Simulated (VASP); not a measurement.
Set up this calculation in VASP 6.6.1, as the native input.

| Quantity | Value |
| --- | --- |
| Task | single point |
| Functional | r2SCAN |
| Potentials or basis | VASP PAW PBE potentials, release 64 (Ga_d, N) |
| Cutoff | 520 eV |
| k mesh | 6 × 6 × 6 |
| Occupations | gaussian, width 0.05 eV |
| Spin | no spin polarisation |
| Dipole correction | no |
| Further INCAR settings | ALGO = Normal; EDIFF = 1e-06; NBANDS = 46 |

Crystal: GaN.

```
CELL_PARAMETERS angstrom
4.49787 0.00000 0.00000
0.00000 -4.49787 0.00000
0.00000 0.00000 -4.49787
ATOMIC_POSITIONS crystal
Ga 0.05776 0.05776 0.05776
Ga 0.50000 0.50000 0.00000
Ga 0.50000 0.00000 0.50000
Ga 0.00000 0.50000 0.50000
N 0.75000 0.75000 0.75000
N 0.25000 0.25000 0.75000
N 0.25000 0.75000 0.25000
N 0.75000 0.25000 0.25000
```

This cell differs from its parent crystal: atom 1 (Ga) moved -0.450 Å towards its neighbour atom 5 (N) at 1.948 Å.

One way to write it, as run:

POSCAR

```
GaN
1.0
    4.4978735345      0.0000000000      0.0000000000
    0.0000000000     -4.4978735345      0.0000000000
    0.0000000000      0.0000000000     -4.4978735345
Ga N
4 4
Direct
    0.0577623224      0.0577623224      0.0577623224
    0.5000000000      0.5000000000      0.0000000000
    0.5000000000      0.0000000000      0.5000000000
    0.0000000000      0.5000000000      0.5000000000
    0.7500000000      0.7500000000      0.7500000000
    0.2500000000      0.2500000000      0.7500000000
    0.2500000000      0.7500000000      0.2500000000
    0.7500000000      0.2500000000      0.2500000000
```

INCAR.step1

```
PREC = Accurate
ENCUT = 520
ISMEAR = 0
SIGMA = 0.05
LREAL = False
LASPH = True
NELM = 80
NBANDS = 46
GGA = PE
ALGO = Normal
EDIFF = 1E-4
LWAVE = True
LCHARG = False
```

INCAR.step2

```
PREC = Accurate
ENCUT = 520
EDIFF = 1E-6
ISMEAR = 0
SIGMA = 0.05
LREAL = False
LASPH = True
NELM = 80
ALGO = Normal
ISIF = 2
LWAVE = False
LCHARG = True
METAGGA = R2SCAN
LMIXTAU = True
LELF = True
LVHAR = True
NBANDS = 46
ISTART = 1
```

KPOINTS

```
Automatic mesh
0
Gamma
  6 6 6
```

Potentials or basis: VASP PAW PBE potentials, release 64 (Ga_d, N).

Launch:

```console
$ cat potpaw_PBE.64/Ga_d/POTCAR potpaw_PBE.64/N/POTCAR > POTCAR
$ cp INCAR.step1 INCAR
$ mpirun -np 1 vasp_std > vasp.out
$ cp INCAR.step2 INCAR
$ mpirun -np 1 vasp_std > vasp.out
```

Results of the run:

* Pressure: 4.5 GPa
* Largest force: 4.493 eV/Å
* Band gap on the k mesh: 0.87 eV, direct

Caveat: the cell differs from its parent crystal (atom 1 (Ga) moved -0.450 Å towards its neighbour atom 5 (N) at 1.948 Å); the PAW data sets were made with another functional, which shifts forces and pressure a little.

Wall time 3 min on 1 thread of Intel(R) Xeon(R) 6975P-C (Granite Rapids), on a shared host, peak memory 0.27 GiB.
